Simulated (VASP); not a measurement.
CsK3, 4 atoms in the cell. The structure is cubic, space group Pm-3m (No. 221). The conventional cell has a = 6.867 Å, b = 6.867 Å, c = 6.867 Å, α = 90.00°, β = 90.00°, γ = 90.00°. 

| Item | Value |
| --- | --- |
| Program | VASP 6.6.1 |
| Task | single point |
| Functional | PBEsol |
| Potentials or basis | VASP PAW PBE potentials, release 64 (Cs_sv, K_sv) |
| Cutoff | 520 eV |
| k mesh | 6 × 6 × 6 |
| Occupations | methfessel-paxton, width 0.1 eV |
| Spin | no spin polarisation |
| Dipole correction | no |
| Further INCAR settings | ALGO = Normal; EDIFF = 1e-07; NBANDS = 26 |

Potentials or basis: VASP PAW PBE potentials, release 64 (Cs_sv, K_sv).

Run with:

```sh
$ cat potpaw_PBE.64/Cs_sv/POTCAR potpaw_PBE.64/K_sv/POTCAR > POTCAR
$ mpirun -np 1 vasp_std > vasp.out
```

Hardware: 1 thread of Intel(R) Xeon(R) 6975P-C (Granite Rapids), on a shared host.

How long does it take, and how much memory?

Run time: 3.7 min on 1 thread of Intel(R) Xeon(R) 6975P-C (Granite Rapids) (shared host), peak memory 0.46 GiB. Counts: scf iterations 14, k points 20.
